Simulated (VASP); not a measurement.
Input of a VASP 6.6.1 run:

Contents of INCAR:

```
  PREC = Accurate
  ENCUT = 600
  EDIFF = 1E-7
  ISMEAR = 0
  SIGMA = 0.1
  LREAL = False
  LASPH = True
  NELM = 120
  ALGO = Normal
  ISIF = 3
  LWAVE = False
  LCHARG = False
  IBRION = 2
  NSW = 100
  EDIFFG = -0.01
  PSTRESS = 200.0
  GGA_COMPAT = False
  NELMIN = 4
```

Contents of KPOINTS:

```
regular mesh
0
Gamma
  7 7 7
```

POSCAR

```
CuS
1.0
    3.4505440000      0.0000000000      0.0000000000
    1.7252720000      2.9882587609      0.0000000000
    1.7252720000      0.9960862536      2.8173573783
Cu S
1 1
Direct
    0.0000000000      0.0000000000      0.0000000000
    0.5000000000      0.5000000000      0.5000000000
```

Potentials or basis: VASP PAW LDA potentials, release 64 (Cu, S).

Launch:

```console
$ cat potpaw_LDA.64/Cu/POTCAR potpaw_LDA.64/S/POTCAR > POTCAR
$ mpirun -np 1 vasp_std > vasp.out
```

Task: Predict the relaxed volume.

Result: 11.99 Å³/atom.

Task: Estimate the band gap on the k mesh.

Result: Zero (an odd number of electrons rules out a gap without spin polarisation).

The path:
```csv
step,energy change (eV),largest force (eV/Å),pressure (GPa),volume (Å³)
1,0.0000,0.0000,-8.70,29.05
2,1.5353,0.0000,93.35,19.43
3,0.0720,0.0000,18.10,24.20
4,0.0907,0.0000,19.48,24.04
5,0.1024,0.0000,20.29,23.94
6,0.0940,0.0000,19.75,24.01
7,0.0974,0.0000,19.96,23.98
```

Caveat: the cell is relaxed towards a set pressure, so the run minimises the enthalpy, not the energy; the volume moved by over 15 % at a fixed basis, so the end points are rough; an odd number of electrons without spin polarisation forces a metal; a magnetic or distorted state may lie lower. With open d or f shells a metallic result of LDA can be an artefact of self-interaction; +U or a hybrid may open a gap.

The LDA cell relaxation behind this (2 atoms in its input) took 58 s of wall time on one MPI rank of Intel Xeon 8481C. The host was shared with other jobs.
